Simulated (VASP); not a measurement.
# IrO2 (P4_2/mnm) in VASP: further runs

IrO2 is run at these levels: r2SCAN; tasks: single point.

All numbers are computed with VASP 6.6.1; they aren't measurements. Logs are shortened: lines on timing, memory, paths and dates and some standing lists are left out, and cuts for length are marked.

## Step 1: The cell of the first run

It takes space group P4_2/mnm (No. 136, tetragonal). The conventional cell has a = 4.505 Å, b = 4.505 Å, c = 3.159 Å, α = 90.00°, β = 90.00°, γ = 90.00°. Within 2.6 Å of Ir (site symmetry mmm) lie 6 O at 1.96 to 2.00 Å. Within 2.6 Å of O (site symmetry m2m) lie 3 Ir at 1.96 to 2.00 Å and 1 O at 2.45 Å.

## Step 2: Single point, r2SCAN

The input, POSCAR:

```
IrO2
1.0
    4.5051000000      0.0000000000      0.0000000000
    0.0000000000      4.5051000000      0.0000000000
    0.0000000000      0.0000000000      3.1586000000
Ir O
2 4
Direct
    0.0000000000      0.0000000000      0.0000000000
    0.5000000000      0.5000000000      0.5000000000
    0.3077000000      0.3077000000      0.0000000000
    0.1923000000      0.8077000000      0.5000000000
    0.6923000000      0.6923000000      0.0000000000
    0.8077000000      0.1923000000      0.5000000000
```

The input, INCAR.step1:

```
PREC     = Accurate       # precision mode
ENCUT    = 660            # plane-wave cutoff, eV
ISMEAR   = -1             # smearing method
SIGMA    = 0.03           # smearing width, eV
LREAL    = F              # projectors in reciprocal space
LASPH    = T              # aspherical terms in the spheres
NELM     = 120            # most SCF steps
NBANDS   = 30             # bands
GGA      = PE             # functional
ALGO     = Normal         # electronic algorithm
EDIFF    = 1E-5           # SCF threshold, eV
LWAVE    = T              # write WAVECAR
LCHARG   = F              # write CHGCAR
GGA_COMPAT= F
```

The input, INCAR.step2:

```
PREC     = Accurate       # precision mode
ENCUT    = 660            # plane-wave cutoff, eV
EDIFF    = 1E-6           # SCF threshold, eV
ISMEAR   = -1             # smearing method
SIGMA    = 0.03           # smearing width, eV
LREAL    = F              # projectors in reciprocal space
LASPH    = T              # aspherical terms in the spheres
NELM     = 120            # most SCF steps
ALGO     = Normal         # electronic algorithm
ISIF     = 2              # what is computed and relaxed
LWAVE    = F              # write WAVECAR
LCHARG   = F              # write CHGCAR
METAGGA  = R2SCAN         # meta-GGA
LMIXTAU  = T            
NBANDS   = 30             # bands
ISTART   = 1            
GGA_COMPAT= F
```

The input, KPOINTS:

```
Automatic mesh
0
Gamma
  5 5 6
```

Potentials or basis: VASP PAW PBE potentials, release 64 (Ir, O).

Started as:

```bash
$ cat potpaw_PBE.64/Ir/POTCAR potpaw_PBE.64/O/POTCAR > POTCAR
$ cp INCAR.step1 INCAR
$ mpirun -np 1 vasp_std > vasp.out
$ cp INCAR.step2 INCAR
$ mpirun -np 1 vasp_std > vasp.out
```

OUTCAR:

```text
PREC = Accurate
   ENCUT = 660
   EDIFF = 1E-6
   ISMEAR = -1
   LREAL = F
   LASPH = T
   NELM = 120
   ISIF = 2
   METAGGA = R2SCAN
   ISTART = 1

 ion  position               nearest neighbor table
   1  0.000  0.000  0.000-   3 1.96   5 1.96   4 2.00   6 2.00   4 2.00   6 2.00
   2  0.500  0.500  0.500-   4 1.96   6 1.96   5 2.00   3 2.00   3 2.00   5 2.00
   3  0.308  0.308  0.000-   1 1.96   2 2.00   2 2.00
   4  0.192  0.808  0.500-   2 1.96   1 2.00   1 2.00
   5  0.692  0.692  0.000-   1 1.96   2 2.00   2 2.00
   6  0.808  0.192  0.500-   2 1.96   1 2.00   1 2.00

  LATTYP: Found a simple tetragonal cell.
 ALAT       =     4.5051000000
 C/A-ratio  =     0.7011165124

  Lattice vectors:

 A1 = (   4.5051000000,   0.0000000000,   0.0000000000)
 A2 = (   0.0000000000,   4.5051000000,   0.0000000000)
 A3 = (   0.0000000000,   0.0000000000,   3.1586000000)

Analysis of symmetry for initial positions (statically):
=====================================================================
 Subroutine PRICEL returns:
 Original cell was already a primitive cell.

 Routine SETGRP: Setting up the symmetry group for a
 simple tetragonal supercell.

 Subroutine GETGRP returns: Found 16 space group operations
 (whereof  8 operations were pure point group operations)
 out of a pool of 16 trial point group operations.

The static configuration has the point symmetry D_2h.
 The point group associated with its full space group is D_4h.

Analysis of symmetry for dynamics (positions and initial velocities):
=====================================================================
 Subroutine PRICEL returns:
 Original cell was already a primitive cell.

 Routine SETGRP: Setting up the symmetry group for a
 simple tetragonal supercell.

 Subroutine GETGRP returns: Found 16 space group operations
 (whereof  8 operations were pure point group operations)
 out of a pool of 16 trial point group operations.

The dynamic configuration has the point symmetry D_2h.
 The point group associated with its full space group is D_4h.

 Subroutine INISYM returns: Found 16 space group operations
 (whereof  8 operations are pure point group operations),
 and found     1 'primitive' translations

----------------------------------------------------------------------------------------

                                     Primitive cell

  volume of cell :      64.1067

  direct lattice vectors                    reciprocal lattice vectors
     4.505100000  0.000000000  0.000000000     0.221970655  0.000000000  0.000000000
     0.000000000  4.505100000  0.000000000     0.000000000  0.221970655  0.000000000
     0.000000000  0.000000000  3.158600000     0.000000000  0.000000000  0.316595960

  length of vectors
     4.505100000  4.505100000  3.158600000     0.221970655  0.221970655  0.316595960

  position of ions in fractional coordinates (direct lattice)
     0.000000000  0.000000000  0.000000000
     0.500000000  0.500000000  0.500000000
     0.307700000  0.307700000  0.000000000
     0.192300000  0.807700000  0.500000000
     0.692300000  0.692300000  0.000000000
     0.807700000  0.192300000  0.500000000

  ion indices of the primitive-cell ions
   primitive index   ion index
                 1           1
                 2           2
                 3           3
                 4           4
                 5           5
                 6           6

----------------------------------------------------------------------------------------

 KPOINTS: Automatic mesh

Automatic generation of k-mesh.
 Grid dimensions read from file:
 generate k-points for:    5    5    6

 Generating k-lattice:

  Cartesian coordinates                     Fractional coordinates (reciprocal lattice)
     0.044394131  0.000000000  0.000000000     0.200000000  0.000000000  0.000000000
     0.000000000  0.044394131  0.000000000     0.000000000  0.200000000  0.000000000
     0.000000000  0.000000000  0.052765993     0.000000000  0.000000000  0.166666667

  Length of vectors
     0.044394131  0.044394131  0.052765993

  Shift w.r.t. Gamma in fractional coordinates (k-lattice)
     0.000000000  0.000000000  0.000000000

 Subroutine IBZKPT returns following result:
 ===========================================

 Found     24 irreducible k-points:

 Following reciprocal coordinates:
            Coordinates               Weight
  0.000000  0.000000  0.000000      1.000000
  0.200000  0.000000  0.000000      4.000000
  0.400000  0.000000  0.000000      4.000000
  0.200000  0.200000  0.000000      4.000000
  0.400000  0.200000  0.000000      8.000000
  0.400000  0.400000  0.000000      4.000000
[... 16 lines left out ...]
  0.400000  0.200000  0.500000      8.000000
  0.400000  0.400000  0.500000      4.000000
   k-points           NKPTS =     24   k-points in BZ     NKDIM =     24   number of bands    NBANDS=     30
   number of dos      NEDOS =    301   number of ions     NIONS =      6
   total plane-waves  NPLWV =  44800
   dimension x,y,z NGX =    40 NGY =   40 NGZ =   28
   dimension x,y,z NGXF=    80 NGYF=   80 NGZF=   56
   ions per type =               2   4
   NGX,Y,Z   is equivalent  to a cutoff of  14.76, 14.76, 14.74 a.u.
   NGXF,Y,Z  is equivalent  to a cutoff of  29.52, 29.52, 29.47 a.u.
 SYSTEM =  unknown system
   PREC   = accura    normal or accurate (medium, high low for compatibility)
   ISTART =      1    job   : 0-new  1-cont  2-samecut
   ICHARG =      0    charge: 1-file 2-atom 10-const
   ISPIN  =      1    spin polarized calculation?
   LNONCOLLINEAR =      F non collinear calculations
   LSORBIT =      F    spin-orbit coupling
   LASPH  =      T    aspherical Exc in radial PAW
   ENCUT  =  660.0 eV  48.51 Ry    6.96 a.u.   9.44  9.44  6.62*2*pi/ulx,y,z
   NELM   =    120;   NELMIN=  2; NELMDL=  0     # of ELM steps
   EDIFF  = 0.1E-05   stopping-criterion for ELM
   LREAL  =      F    real-space projection
   EDIFFG = 0.1E-04   stopping-criterion for IOM
   NSW    =      0    number of steps for IOM
   IBRION =     -1    ionic relax: 0-MD 1-quasi-New 2-CG
   NFREE  =      0    steps in history (QN), initial steepest desc. (CG)
   ISIF   =      2    stress and relaxation
   ISYM   =      2    0-nonsym 1-usesym 2-fastsym
   POTIM  = 0.5000    time-step for ionic-motion
   TEBEG  =    0.0;   TEEND  =   0.0 temperature during run
   PSTRESS=    0.0 pullay stress
   NELECT =      42.0000    total number of electrons
   NUPDOWN=      -1.0000    fix difference up-down
   EMIN   =  10.00;   EMAX   =-10.00  energy-range for DOS
   EFERMI =   0.00;   METHOD = LEGACY
   ISMEAR =    -1;   SIGMA  =   0.03  broadening in eV -4-tet -1-fermi 0-gaus
   EFERMI_NEDOS =   21; number of points for ismear=-14 and -15
   IALGO  =     38    algorithm
   IMIX   =      4    mixing-type and parameters
     AMIX     =   0.40;   BMIX     =  1.00
     AMIX_MAG =   1.60;   BMIX_MAG =  1.00
  volume/ion in A,a.u.               =      10.68        72.10
  Fermi-wavevector in a.u.,A,eV,Ry     =   1.421860  2.686925 27.506696  2.021685
  Thomas-Fermi vector in A             =   2.542625
   LORBIT       =      0    0 simple, 1 ext, 2 COOP (PROOUT), +10 PAW based schemes
   METAGGA = R2SCAN    functional components
   LHFCALC =     F    Hartree Fock is set to
   AEXX    =    0.0000 exact exchange contribution
   IVDW    =     0    specifies the selected vdW correction
   LEPSILON=     F    determine dielectric tensor
   LRPA    =     F    only Hartree local field effects (RPA)
 non-spin polarized calculation
  energy-cutoff  :      660.00
  volume of cell :       64.11
 maximum number of plane-waves:      2493
 NGX is ok and might be reduce to    40

 number of electron      42.0000001 magnetization

 Free energy of the ion-electron system (eV)
  ---------------------------------------------------
  ext. energy  EPLUGINS =         0.00000000
  ---------------------------------------------------
  free energy    TOTEN  =      -134.12105763 eV

  energy without entropy =     -134.10852296  energy(sigma->0) =     -134.11479029

 E-fermi :   5.8457     XC(G=0): -12.8709

 val. band max:        5.8359112689   @ k =   0.4000   0.4000   0.0000
 cond. band min:       5.8530277475   @ k =   0.4000   0.4000   0.5000
 fundamental gap:      0.0171164785
 Fermi energy:         5.8457306542

 k-point     1 :       0.0000    0.0000    0.0000
  band No.  band energies     occupation
      1     -16.4290      2.00000
      2     -15.2579      2.00000
      3     -14.2062      2.00000
      4     -14.2062      2.00000
      5      -4.1840      2.00000
      6      -3.9624      2.00000
[... 22 lines left out ...]
     29      15.0297      0.00000
     30      18.4595      0.00000

 k-point     2 :       0.2000    0.0000    0.0000
  band No.  band energies     occupation
      1     -16.2750      2.00000
      2     -15.2392      2.00000
      3     -14.3950      2.00000
      4     -14.2964      2.00000
      5      -3.7912      2.00000
      6      -3.6545      2.00000
[... 22 lines left out ...]
     29      15.2187      0.00000
     30      18.1198      0.00000

 k-point     3 :       0.4000    0.0000    0.0000
  band No.  band energies     occupation
      1     -15.8603      2.00000
      2     -15.3814      2.00000
      3     -14.6280      2.00000
      4     -14.5012      2.00000
      5      -2.9378      2.00000
      6      -2.9279      2.00000
[... 22 lines left out ...]
     29      15.9479      0.00000
     30      17.1305      0.00000

 k-point     4 :       0.2000    0.2000    0.0000
  band No.  band energies     occupation
      1     -16.1612      2.00000
      2     -15.2538      2.00000
      3     -14.5775      2.00000
      4     -14.2556      2.00000
      5      -4.0675      2.00000
      6      -2.9053      2.00000
[... 616 lines left out ...]
     29      18.0203      0.00000
     30      18.0439      0.00000

 k-point    23 :       0.4000    0.2000    0.5000
  band No.  band energies     occupation
      1     -15.1645      2.00000
      2     -15.0733      2.00000
      3     -14.7092      2.00000
      4     -14.6122      2.00000
      5      -2.9391      2.00000
      6      -2.6414      2.00000
[... 22 lines left out ...]
     29      16.9499      0.00000
     30      17.0625      0.00000

 k-point    24 :       0.4000    0.4000    0.5000
  band No.  band energies     occupation
      1     -15.0595      2.00000
      2     -14.9431      2.00000
      3     -14.8356      2.00000
      4     -14.7156      2.00000
      5      -2.7409      2.00000
      6      -2.4575      2.00000
[... 22 lines left out ...]
     29      16.2797      0.00000
     30      16.6732      0.00000

------------------------ aborting loop because EDIFF is reached ----------------------------------------

  FORCE on cell =-STRESS in cart. coord.  units (eV):
  Direction    XX          YY          ZZ          XY          YZ          ZX
  --------------------------------------------------------------------------------------
  -------------------------------------------------------------------------------------
  Total        0.5931669      0.5931669      1.3488480     -0.0000000      0.0000000      0.0000000
  in kB       14.8246343     14.8246343     33.7108803     -0.0000000      0.0000000      0.0000000
  external PRESSURE =      21.1200496 kB  Pullay stress =       0.0000000 kB

 VOLUME and BASIS-vectors are now :
 -----------------------------------------------------------------------------
  energy-cutoff  :      660.00
  volume of cell :       64.11
      direct lattice vectors                 reciprocal lattice vectors
     4.505100000  0.000000000  0.000000000     0.221970655  0.000000000  0.000000000
     0.000000000  4.505100000  0.000000000     0.000000000  0.221970655  0.000000000
     0.000000000  0.000000000  3.158600000     0.000000000  0.000000000  0.316595960

 POSITION                                       TOTAL-FORCE (eV/Angst)
 -----------------------------------------------------------------------------------
      0.00000      0.00000      0.00000        -0.000000      0.000000     -0.000000
      2.25255      2.25255      1.57930        -0.000000      0.000000     -0.000000
      1.38622      1.38622      0.00000         0.060480      0.060480     -0.000000
      0.86633      3.63877      1.57930        -0.060480      0.060480     -0.000000
      3.11888      3.11888      0.00000        -0.060480     -0.060480      0.000000
      3.63877      0.86633      1.57930         0.060480     -0.060480      0.000000
 -----------------------------------------------------------------------------------
    total drift:                                0.000000     -0.000000     -0.000000

  FREE ENERGIE OF THE ION-ELECTRON SYSTEM (eV)
  ---------------------------------------------------
  free  energy   TOTEN  =      -134.1210576324 eV

  energy  without entropy=     -134.1085229557  energy(sigma->0) =     -134.11479029
```

It took 5.9 min on 1 thread of Oxide Virtual Turin-like, shared host; peak memory 0.2 GiB.

Results:

- Free energy: -134.1211 eV
- Pressure: 2.1 GPa
- Largest force: 0.086 eV/Å
- Band gap on the k mesh: zero (bands 21 and 22 overlap by 0.71 eV)

Forces on the atoms (eV/Å):
```
Ir   0.000  0.000  0.000
Ir   0.000  0.000  0.000
O    0.060  0.060  0.000
O   -0.060  0.060  0.000
O   -0.060 -0.060  0.000
O    0.060 -0.060  0.000
```

Caveat: the PAW data sets were made with another functional, which shifts forces and pressure a little; spin-orbit coupling is left out, which moves the levels of the heavy elements.

## Step 3: Single point, r2SCAN, collinear spin

POSCAR is that of step 2.

The input, INCAR.step1:

```
ALGO = Normal ; EDIFF = 1E-5
ENCUT = 660 ; GGA = PE
GGA_COMPAT = F ; ISMEAR = -1
ISPIN = 2 ; LASPH = T
LCHARG = F ; LMAXMIX = 4
LREAL = F ; LWAVE = T
MAGMOM = 1 1 0 0 0 0 ; NBANDS = 34
NELM = 200 ; PREC = Accurate
SIGMA = 0.03
```

The input, INCAR.step2:

```
ALGO = Normal ; EDIFF = 1E-6
ENCUT = 660 ; GGA_COMPAT = F
ISIF = 2 ; ISMEAR = -1
ISPIN = 2 ; ISTART = 1
LASPH = T ; LCHARG = F
LMAXMIX = 4 ; LMIXTAU = T
LORBIT = 11 ; LREAL = F
LWAVE = F ; MAGMOM = 1 1 0 0 0 0
METAGGA = R2SCAN ; NBANDS = 34
NELM = 200 ; PREC = Accurate
SIGMA = 0.03
```

The input, KPOINTS:

```
k-points
0
Gamma
  5 5 6
```

Potentials or basis: VASP PAW PBE potentials, release 64 (Ir, O).

Started as:

```bash
$ cat potpaw_PBE.64/Ir/POTCAR potpaw_PBE.64/O/POTCAR > POTCAR
$ cp INCAR.step1 INCAR
$ mpirun -np 1 vasp_std > vasp.out
$ cp INCAR.step2 INCAR
$ mpirun -np 1 vasp_std > vasp.out
```

Wall time 16 min (1 thread of Oxide Virtual Turin-like, shared host); peak memory 0.29 GiB.

It converged, with:

| Quantity | Value |
| --- | --- |
| Free energy | -134.1211 eV |
| Pressure | 2.1 GPa |
| Largest force | 0.086 eV/Å |
| Band gap on the k mesh | zero (filled and empty bands overlap) |
| Net moment | 0.00 μB per cell |
| Valence electrons inside the program's atomic spheres | Ir 8.28; O 5.04 |

Forces in eV/Å, atoms in the order of the input:
```
Ir   0.000  0.000  0.000
Ir   0.000  0.000  0.000
O    0.060  0.060  0.000
O   -0.060  0.060  0.000
O   -0.060 -0.060  0.000
O    0.060 -0.060  0.000
```

Stress tensor (GPa, compression positive):
```
1.49 0.00 0.00
0.00 1.49 0.00
0.00 0.00 3.37
```

Levels at points of the mesh, in eV from the Fermi level:
Spin up:
```tsv
k point	band 18	band 19	band 20	band 21	band 22	band 23	band 24	band 25
(0.00, 0.00, 0.00)	-2.50	-2.45	-2.42	-2.31	0.98	1.24	4.49	4.49
(0.00, 0.00, 0.50)	-2.03	-0.74	-0.74	0.22	0.22	2.62	2.62	3.09
```
Spin down:
```
           k point  band 17  band 18  band 19  band 20  band 21  band 22  band 23  band 24  band 25  band 26
(0.00, 0.00, 0.00)    -2.50    -2.50    -2.45    -2.42    -2.31     0.98     1.24     4.49     4.49     4.74
(0.00, 0.00, 0.50)    -2.03    -2.03    -0.74    -0.74     0.22     0.22     2.62     2.62     3.09     3.09
```

Caveat: the PAW data sets were made with another functional, which shifts forces and pressure a little; spin-orbit coupling is left out, which moves the levels of the heavy elements.

## Step 4: Single point, r2SCAN, collinear spin

POSCAR is that of step 3.

The input, INCAR.step1:

```
PREC = Accurate ; ENCUT = 660
ISMEAR = -1 ; SIGMA = 0.03
LREAL = False ; LASPH = True
NELM = 200 ; ISPIN = 2
MAGMOM = 0.08 0.08 0.03 0.03 0.03 0.03 ; LMAXMIX = 4
NBANDS = 34 ; GGA = PE
ALGO = Normal ; EDIFF = 1E-5
LWAVE = True ; LCHARG = False
GGA_COMPAT = False
```

The input, INCAR.step2:

```
PREC = Accurate ; ENCUT = 660
EDIFF = 1E-6 ; ISMEAR = -1
SIGMA = 0.03 ; LREAL = False
LASPH = True ; NELM = 200
ALGO = Normal ; ISIF = 2
LWAVE = False ; LCHARG = False
ISPIN = 2 ; MAGMOM = 0.08 0.08 0.03 0.03 0.03 0.03
LORBIT = 11 ; LMAXMIX = 4
METAGGA = R2SCAN ; LMIXTAU = True
NBANDS = 34 ; ISTART = 1
GGA_COMPAT = False
```

The input, KPOINTS:

```
Automatic mesh
0
Gamma
  5 5 6
```

Started as:

```bash
$ cat potpaw_PBE.64/Ir/POTCAR potpaw_PBE.64/O/POTCAR > POTCAR
$ cp INCAR.step1 INCAR
$ mpirun -np 1 vasp_std > vasp.out
$ cp INCAR.step2 INCAR
$ mpirun -np 1 vasp_std > vasp.out
```

Wall time 14 min (1 thread of Oxide Virtual Turin-like, shared host); peak memory 0.29 GiB.

Results (log left out):

```
Free energy                                           : -134.1211 eV
Pressure                                              : 2.1 GPa
Largest force                                         : 0.086 eV/Å
Band gap on the k mesh                                : zero (filled and empty bands overlap)
Net moment                                            : 0.00 μB per cell
Valence electrons inside the program's atomic spheres : Ir 8.28; O 5.04
```

Forces in eV/Å, atoms in the order of the input:
```
Ir   0.000  0.000  0.000
Ir   0.000  0.000  0.000
O    0.060  0.060  0.000
O   -0.060  0.060  0.000
O   -0.060 -0.060  0.000
O    0.060 -0.060  0.000
```

Stress tensor (GPa, compression positive):
```
1.48 0.00 0.00
0.00 1.48 0.00
0.00 0.00 3.37
```

Levels at points of the mesh, in eV from the Fermi level:
Spin up:
```tsv
k point	band 19	band 20	band 21	band 22	band 23	band 24
(0.00, 0.00, 0.00)	-2.45	-2.42	-2.31	0.98	1.24	4.49
(0.00, 0.00, 0.50)	-0.74	-0.74	0.22	0.22	2.62	2.62
```
Spin down:
```csv
k point,band 19,band 20,band 21,band 22,band 23,band 24
"(0.00, 0.00, 0.00)",-2.45,-2.42,-2.31,0.98,1.24,4.49
"(0.00, 0.00, 0.50)",-0.74,-0.74,0.22,0.22,2.62,2.62
```

Caveat: the PAW data sets were made with another functional, which shifts forces and pressure a little; spin-orbit coupling is left out, which moves the levels of the heavy elements.

[end of part 1 of 2]
